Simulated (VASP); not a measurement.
NaAl6:

```
Na Al
1.0
    -3.16751    3.16751    3.16751
     3.16751   -3.16751    3.16751
     3.16751    3.16751   -3.16751
Na Al
1 6
Direct
  0.00000 0.00000 0.00000
  0.00000 0.34044 0.34044
  0.00000 0.65956 0.65956
  0.34044 0.00000 0.34044
  0.65956 0.00000 0.65956
  0.34044 0.34044 0.00000
  0.65956 0.65956 0.00000
```

The cell was generated, and may not be a known phase.

```yaml
Program: VASP 6.6.1
Task: relaxation of cell and atoms
Functional: PBE
Potentials_or_basis: VASP PAW PBE potentials, release 64 (Na_pv, Al)
Cutoff: 600 eV
k_mesh: 4 × 4 × 4
Occupations: gaussian, width 0.1 eV
Spin: no spin polarisation
```

At the start: pressure 33.8 GPa; volume 18.16 Å³/atom.

**Question.** Where does the relaxation end?

**Answer.** Over 10 steps the energy falls by 904.8 meV/atom and the volume is 31.73 Å³/atom (+74.7 %); space group Im-3m (No. 229, to 0.1 Å) before and after.

Step by step:
```
step  energy change (eV)  largest force (eV/Å)  pressure (GPa)  volume (Å³)
   1              0.0000                4.0939           33.76       127.12
   2             -4.7537                2.3602            1.77       211.33
   3             -4.9551                2.1770            5.67       178.54
   4             -4.9624                2.2587            4.02       190.56
   5             -6.0938                0.9673           -0.15       220.14
   6             -6.2079                0.5806           -0.98       233.30
   7             -6.2139                0.5016           -1.13       236.35
   8             -6.3150                0.2090           -0.55       227.25
   9             -6.3334                0.0417           -0.06       221.84
  10             -6.3335                0.0264           -0.08       222.13
```

Final structure:
```cif
data_structure
_symmetry_space_group_name_H-M 'P 1'
_symmetry_Int_Tables_number 1
_cell_length_a 6.6081
_cell_length_b 6.6081
_cell_length_c 6.6081
_cell_angle_alpha 109.471
_cell_angle_beta 109.471
_cell_angle_gamma 109.471
_cell_volume 222.13
loop_
_atom_site_label
_atom_site_type_symbol
_atom_site_fract_x
_atom_site_fract_y
_atom_site_fract_z
_atom_site_occupancy
Na1 Na 0.00000 0.00000 0.00000 1
Al1 Al 0.00000 0.33709 0.33709 1
Al2 Al 0.00000 0.66291 0.66291 1
Al3 Al 0.33709 0.00000 0.33709 1
Al4 Al 0.66291 0.00000 0.66291 1
Al5 Al 0.33709 0.33709 0.00000 1
Al6 Al 0.66291 0.66291 0.00000 1
```

Caveat: the volume moved by over 15 % at a fixed basis, so the end points are rough; the highest band is partly filled, so the run has too few bands.

The PBE cell relaxation behind this (7 atoms in its input) took 5.2 min on one MPI rank of AMD EPYC 7R43 (Zen 3). Command: `mpirun -np 1 vasp_std > vasp.out`. The host was shared, so the time is rough.
